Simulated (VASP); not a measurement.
# MnSn3: single point with PBE

The system is MnSn3.

```xyz
4
Lattice="0.0000 3.8765 3.8765 3.8765 0.0000 3.8765 3.8765 3.8765 0.0000" Properties=species:S:1:pos:R:3 pbc="T T T"
Sn    1.9383    1.9383    1.9383
Sn    5.8148    5.8148    5.8148
Sn    3.8765    3.8765    3.8765
Mn    0.0000    0.0000    0.0000
```

* Program: VASP 6.6.1
* Task: single point
* Functional: PBE
* Potentials or basis: VASP PAW PBE potentials, release 64 (Sn_d, Mn_pv)
* Cutoff: 520 eV
* k mesh: 10 × 10 × 10
* Occupations: gaussian, width 0.1 eV
* Spin: no spin polarisation

```json
{
 "Pressure": "-10.3 GPa",
 "Band gap on the k mesh": "zero (an odd number of electrons rules out a gap without spin polarisation)"
}
```

Levels at points of the mesh, in eV from the Fermi level:
```csv
k point,band 24,band 25,band 26,band 27,band 28,band 29,band 30,band 31,band 32,band 33
"(0.00, 0.00, 0.00)",-1.58,-0.53,-0.53,-0.53,-0.19,-0.19,1.12,1.12,1.12,1.75
"(0.50, 0.00, 0.00)",-1.55,-0.47,-0.47,-0.22,-0.22,0.32,0.56,0.56,2.17,3.05
"(0.50, 0.50, 0.00)",-2.16,-0.27,-0.27,-0.10,0.02,0.24,2.57,3.23,3.23,3.85
```

It took 6.4 min on 1 thread of AMD EPYC 9R14 (Zen 4), on a shared host, peak memory 0.32 GiB.

Caveat: the cell stands under tension; spin-orbit coupling is left out, which moves the levels of the heavy elements; the run has no spin polarisation. Spin polarisation is off, so any magnetic state and its effect on volume and gap are missing.
